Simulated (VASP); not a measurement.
# KCl (Fm-3m) in VASP: further runs

The runs below take KCl through single point, with LDA.

All numbers are computed with VASP 6.6.1; they aren't measurements. Logs are shortened: lines on timing, memory, paths and dates and some standing lists are left out, and cuts for length are marked.

## 1. The cell of the first run

The structure is cubic, space group Fm-3m (No. 225). The conventional cell has a = 6.335 Å, b = 6.335 Å, c = 6.335 Å, α = 90.00°, β = 90.00°, γ = 90.00°. K (site symmetry m-3m) has 6 Cl at 3.17 Å within 4.2 Å. Cl (site symmetry m-3m) has 6 K at 3.17 Å within 4.2 Å.

## 2. Single point, LDA

Input file INCAR:

```
SYSTEM = KCl
ALGO = Normal
EDIFF = 1E-6
ENCUT = 500
GGA = CA
GGA_COMPAT = .FALSE.
ISIF = 2
ISMEAR = -1
LASPH = .TRUE.
LCHARG = .FALSE.
LREAL = .FALSE.
LWAVE = .FALSE.
NBANDS = 15
NELM = 120
PREC = Accurate
SIGMA = 0.05
```

Input file KPOINTS:

```
k-points
0
G
  7 7 7
  0 0 0
```

Input file POSCAR:

```
KCl
1.0
    0.0000000000      3.1673081569      3.1673081569
    3.1673081569      0.0000000000      3.1673081569
    3.1673081569      3.1673081569      0.0000000000
K Cl
1 1
Direct
    0.0000000000      0.0000000000      0.0000000000
    0.5000000000      0.5000000000      0.5000000000
```

Potentials or basis: VASP PAW LDA potentials, release 64 (K_sv, Cl).

Launch:

```
> cat potpaw_LDA.64/K_sv/POTCAR potpaw_LDA.64/Cl/POTCAR > POTCAR
> mpirun -np 1 vasp_std > vasp.out
```

OUTCAR:

```text
SYSTEM = KCl
   EDIFF = 1E-6
   ENCUT = 500
   GGA = CA
   ISIF = 2
   ISMEAR = -1
   LASPH = .TRUE.
   LREAL = .FALSE.
   NELM = 120
   PREC = Accurate

 ion  position               nearest neighbor table
   1  0.000  0.000  0.000-   2 3.17   2 3.17   2 3.17   2 3.17   2 3.17   2 3.17
   2  0.500  0.500  0.500-   1 3.17   1 3.17   1 3.17   1 3.17   1 3.17   1 3.17

  LATTYP: Found a face centered cubic cell.
 ALAT       =     6.3346163138

  Lattice vectors:

 A1 = (   0.0000000000,   3.1673081569,   3.1673081569)
 A2 = (   3.1673081569,   0.0000000000,   3.1673081569)
 A3 = (   3.1673081569,   3.1673081569,   0.0000000000)

Analysis of symmetry for initial positions (statically):
=====================================================================
 Subroutine PRICEL returns:
 Original cell was already a primitive cell.

 Routine SETGRP: Setting up the symmetry group for a
 face centered cubic supercell.

 Subroutine GETGRP returns: Found 48 space group operations
 (whereof 48 operations were pure point group operations)
 out of a pool of 48 trial point group operations.

The static configuration has the point symmetry O_h .

Analysis of symmetry for dynamics (positions and initial velocities):
=====================================================================
 Subroutine PRICEL returns:
 Original cell was already a primitive cell.

 Routine SETGRP: Setting up the symmetry group for a
 face centered cubic supercell.

 Subroutine GETGRP returns: Found 48 space group operations
 (whereof 48 operations were pure point group operations)
 out of a pool of 48 trial point group operations.

The dynamic configuration has the point symmetry O_h .

 Subroutine INISYM returns: Found 48 space group operations
 (whereof 48 operations are pure point group operations),
 and found     1 'primitive' translations

----------------------------------------------------------------------------------------

                                     Primitive cell

  volume of cell :      63.5479

  direct lattice vectors                    reciprocal lattice vectors
     0.000000000  3.167308157  3.167308157    -0.157862758  0.157862758  0.157862758
     3.167308157  0.000000000  3.167308157     0.157862758 -0.157862758  0.157862758
     3.167308157  3.167308157  0.000000000     0.157862758  0.157862758 -0.157862758

  length of vectors
     4.479250152  4.479250152  4.479250152     0.273426317  0.273426317  0.273426317

  position of ions in fractional coordinates (direct lattice)
[... 84 lines left out ...]
   PSTRESS=    0.0 pullay stress
   NELECT =      16.0000    total number of electrons
   NUPDOWN=      -1.0000    fix difference up-down
   EMIN   =  10.00;   EMAX   =-10.00  energy-range for DOS
   EFERMI =   0.00;   METHOD = LEGACY
   ISMEAR =    -1;   SIGMA  =   0.05  broadening in eV -4-tet -1-fermi 0-gaus
   EFERMI_NEDOS =   21; number of points for ismear=-14 and -15
   IALGO  =     38    algorithm
   IMIX   =      4    mixing-type and parameters
     AMIX     =   0.40;   BMIX     =  1.00
     AMIX_MAG =   1.60;   BMIX_MAG =  1.00
  volume/ion in A,a.u.               =      31.77       214.42
  Fermi-wavevector in a.u.,A,eV,Ry     =   1.033748  1.953500 14.539649  1.068634
  Thomas-Fermi vector in A             =   2.168009
   LORBIT       =      0    0 simple, 1 ext, 2 COOP (PROOUT), +10 PAW based schemes
   GGA     = CA    functional components
   LHFCALC =     F    Hartree Fock is set to
   AEXX    =    0.0000 exact exchange contribution
   IVDW    =     0    specifies the selected vdW correction
   LEPSILON=     F    determine dielectric tensor
   LRPA    =     F    only Hartree local field effects (RPA)
 non-spin polarized calculation
  energy-cutoff  :      500.00
  volume of cell :       63.55
 maximum number of plane-waves:      1639
 NGX is ok and might be reduce to    36

 number of electron      15.9999997 magnetization

 Free energy of the ion-electron system (eV)
  ---------------------------------------------------
  ext. energy  EPLUGINS =         0.00000000
  ---------------------------------------------------
  free energy    TOTEN  =        -7.35400908 eV

  energy without entropy =       -7.35400908  energy(sigma->0) =       -7.35400908

 E-fermi :  -1.0752     XC(G=0):  -8.0289

 val. band max:       -2.1614031045   @ k =   0.0000   0.0000   0.0000
 cond. band min:       2.5217531262   @ k =   0.0000   0.0000   0.0000
 fundamental gap:      4.6831562308
 Fermi energy:        -1.0752335815

 k-point     1 :       0.0000    0.0000    0.0000
  band No.  band energies     occupation
      1     -29.0402      2.00000
      2     -14.1651      2.00000
      3     -12.7373      2.00000
      4     -12.7373      2.00000
      5     -12.7373      2.00000
      6      -2.1614      2.00000
      7      -2.1614      2.00000
      8      -2.1614      2.00000
      9       2.5218      0.00000
     10       5.9139      0.00000
     11       5.9139      0.00000
     12       5.9139      0.00000
     13       6.8347      0.00000
     14       6.8347      0.00000
[... 329 lines left out ...]
      2     -14.1756      2.00000
      3     -12.8439      2.00000
      4     -12.8075      2.00000
      5     -12.6477      2.00000
      6      -2.7642      2.00000
      7      -2.6884      2.00000
      8      -2.5357      2.00000
      9       5.1903      0.00000
     10       5.8751      0.00000
     11       6.9234      0.00000
     12       7.3902      0.00000
     13       8.9355      0.00000
     14       9.0234      0.00000
     15       9.7823      0.00000

------------------------ aborting loop because EDIFF is reached ----------------------------------------

  FORCE on cell =-STRESS in cart. coord.  units (eV):
  Direction    XX          YY          ZZ          XY          YZ          ZX
  --------------------------------------------------------------------------------------
  -------------------------------------------------------------------------------------
  Total       -0.8705202     -0.8705202     -0.8705202      0.0000000     -0.0000000      0.0000000
  in kB      -21.9476732    -21.9476732    -21.9476732      0.0000000     -0.0000000      0.0000000
  external PRESSURE =     -21.9476732 kB  Pullay stress =       0.0000000 kB

 VOLUME and BASIS-vectors are now :
 -----------------------------------------------------------------------------
  energy-cutoff  :      500.00
  volume of cell :       63.55
      direct lattice vectors                 reciprocal lattice vectors
     0.000000000  3.167308157  3.167308157    -0.157862758  0.157862758  0.157862758
     3.167308157  0.000000000  3.167308157     0.157862758 -0.157862758  0.157862758
     3.167308157  3.167308157  0.000000000     0.157862758  0.157862758 -0.157862758

 POSITION                                       TOTAL-FORCE (eV/Angst)
 -----------------------------------------------------------------------------------
      0.00000      0.00000      0.00000         0.000000      0.000000      0.000000
      3.16731      3.16731      3.16731         0.000000     -0.000000     -0.000000
 -----------------------------------------------------------------------------------
    total drift:                                0.000000      0.000000      0.000000

  FREE ENERGIE OF THE ION-ELECTRON SYSTEM (eV)
  ---------------------------------------------------
  free  energy   TOTEN  =        -7.3540090782 eV

  energy  without entropy=       -7.3540090781  energy(sigma->0) =       -7.35400908
```

Wall time 14 s (1 thread of Intel Xeon Platinum 8259CL at 2.50GHz (Skylake/Cascade Lake), shared host); peak memory 0.17 GiB.

What came out:

| Property | Result |
| --- | --- |
| Free energy | -7.3540 eV |
| Pressure | -2.2 GPa |
| Band gap on the k mesh | 4.68 eV |

Caveat: an odd mesh through Γ misses points on the zone boundary, where band edges can lie.

## 3. Single point, LDA

This run uses another cell than the first one, of 32.40 Å³/atom.

Input file INCAR:

```
SYSTEM = KCl
PREC     = Accurate       ! precision mode
ENCUT    = 500            ! plane-wave cutoff, eV
EDIFF    = 1E-6           ! SCF threshold, eV
ISMEAR   = -1             ! smearing method
SIGMA    = 0.05           ! smearing width, eV
LREAL    = .False.        ! projectors in reciprocal space
LASPH    = .True.         ! aspherical terms in the spheres
NELM     = 120            ! most SCF steps
ALGO     = Normal         ! electronic algorithm
ISIF     = 2              ! what is computed and relaxed
LWAVE    = .False.        ! write WAVECAR
LCHARG   = .False.        ! write CHGCAR
GGA      = CA             ! functional
NBANDS   = 15             ! bands
GGA_COMPAT= .False.
```

Input file KPOINTS:

```
regular mesh
0
Gamma
  7 7 7
  0 0 0
```

Input file POSCAR:

```
KCl
1.0
    0.0000000000      3.1878756693      3.1878756693
    3.1878756693      0.0000000000      3.1878756693
    3.1878756693      3.1878756693      0.0000000000
K Cl
1 1
Direct
    0.0000000000      0.0000000000      0.0000000000
    0.5000000000      0.5000000000      0.5000000000
```

Potentials or basis: VASP PAW LDA potentials, release 64 (K_sv, Cl).

Launch:

```
> cat potpaw_LDA.64/K_sv/POTCAR potpaw_LDA.64/Cl/POTCAR > POTCAR
> mpirun -np 1 vasp_std > vasp.out
```

It took 14 s on 1 thread of Intel Xeon Platinum 8259CL at 2.50GHz (Skylake/Cascade Lake), shared host; peak memory 0.17 GiB.

The run converged. Its results:

- Free energy: -7.3365 eV
- Pressure: -2.4 GPa
- Band gap on the k mesh: 4.62 eV

Levels at points of the mesh, in eV from the valence-band top:
```csv
k point,band 6,band 7,band 8,band 9,band 10,band 11
"(0.00, 0.00, 0.00)",0.00,0.00,0.00,4.62,8.06,8.06
```

Caveat: an odd mesh through Γ misses points on the zone boundary, where band edges can lie.

## 4. Single point, LDA

This run uses another cell than the first one, of 33.02 Å³/atom.

Input file INCAR:

```
SYSTEM = KCl
PREC = Accurate
ENCUT = 500
EDIFF = 1E-6
ISMEAR = -1
SIGMA = 0.05
LREAL = .False.
LASPH = .True.
NELM = 120
ALGO = Normal
ISIF = 2
LWAVE = .False.
LCHARG = .False.
GGA = CA
NBANDS = 15
GGA_COMPAT = .False.
```

Input file KPOINTS:

```
Automatic mesh
0
Gamma
  7 7 7
  0 0 0
```

Input file POSCAR:

```
KCl
1.0
    0.0000000000      3.2081811574      3.2081811574
    3.2081811574      0.0000000000      3.2081811574
    3.2081811574      3.2081811574      0.0000000000
K Cl
1 1
Direct
    0.0000000000      0.0000000000      0.0000000000
    0.5000000000      0.5000000000      0.5000000000
```

Launch:

```
> cat potpaw_LDA.64/K_sv/POTCAR potpaw_LDA.64/Cl/POTCAR > POTCAR
> mpirun -np 1 vasp_std > vasp.out
```

Run time: 12 s. Hardware: 1 thread of Intel Xeon Platinum 8259CL at 2.50GHz (Skylake/Cascade Lake), shared host; peak memory 0.17 GiB.

The run converged. Its results:

```yaml
Free_energy: -7.3172 eV
Pressure: -2.6 GPa
Band_gap_on_the_k_mesh: 4.56 eV
```

Levels at points of the mesh, in eV from the valence-band top:
```csv
k point,band 6,band 7,band 8,band 9,band 10,band 11
"(0.00, 0.00, 0.00)",0.00,0.00,0.00,4.56,8.05,8.05
```

Caveat: an odd mesh through Γ misses points on the zone boundary, where band edges can lie.

## 5. Overview

```tsv
cell	gap on the mesh (eV)	pressure (GPa)
a = 4.479 Å, angles 60.0°, 2 atoms	4.68	-2.2
a = 4.508 Å, angles 60.0°, 2 atoms	4.62	-2.4
a = 4.537 Å, angles 60.0°, 2 atoms	4.56	-2.6
```

Alike in all rows: task single point; level LDA; potentials or basis VASP PAW LDA potentials, release 64 (K_sv, Cl); no spin polarisation; k mesh 7 × 7 × 7; cutoff (eV) 500; smearing fermi-dirac 0.05 eV.

Caveats: an odd mesh through Γ misses points on the zone boundary, where band edges can lie.

Total energies depend on the potentials used, so only differences within one code and one set of settings carry meaning.
